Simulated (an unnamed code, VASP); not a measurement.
TiSn5: VASP beside the unnamed code

```
Ti Sn
1.0
     5.92889    0.00000    0.00000
    -2.96444    5.13457    0.00000
     0.00000    0.00000    5.76593
Ti Sn
1 5
Direct
  0.00000 0.00000 0.00000
  0.33333 0.66667 0.00000
  0.66667 0.33333 0.00000
  0.50000 0.00000 0.50000
  0.50000 0.50000 0.50000
  0.00000 0.50000 0.50000
```

Change from the starting cell: species swapped into the EuAg5 type (P6/mmm, No. 191).

Alike in both runs: functional PBE; k mesh 6 × 6 × 8; occupations gaussian, width 0.1 eV; collinear spin.

The unnamed code relaxed the structure, and its values are those at the end. VASP's run is a single point on that final structure, the one shown.

|  | VASP | unnamed code |
| --- | --- | --- |
| version | VASP 6.6.1 | unnamed code |
| potentials or method | VASP PAW PBE potentials, release 64 (Ti_sv, Sn_d) | scalar-relativistic, plane waves, PAW |
| plane-wave cutoff (eV) | 520 | 420 |
| valence electrons in the cell | 82 | 82 |

|  | VASP | unnamed code | unnamed code less VASP |
| --- | --- | --- | --- |
| gap on the k mesh at the Fermi level (eV) | none | none | - |
| pressure (GPa) | -0.6 | 0.0 | +0.65 |
| net moment per atom (μB) | 0.04 | 0.40 | +0.355 |
| size of the moment on the site where the two differ most (μB) | 0.07 | 1.96 | +1.888 |

The net moments are unlike, so the other rows may belong to different states. Site moments also hang on the region over which each program counts them. A gap of «none» marks a metal or a gap that the smearing closes. The unnamed code's warnings: given moment on shells.

How long it took:

|  | VASP | unnamed code |
| --- | --- | --- |
| wall time | not given | 6.3 min |
| run on | 4 cores (one MPI rank each) | 1 thread |
| processor | AMD EPYC 7R13 (Zen 3) | Arm Neoverse V2 |
| launch command | `mpirun -np 4 vasp_std > vasp.out` | `dft run input.yaml --threads 1 --pin off --max-ram 2560MiB --backend cpu --events-out ev --progress --plain --runs-dir out` |

Each run was timed once on a host shared with other jobs, which can slow it. The unnamed code's time covers its whole relaxation, of 6 steps. The unnamed code was a development build.
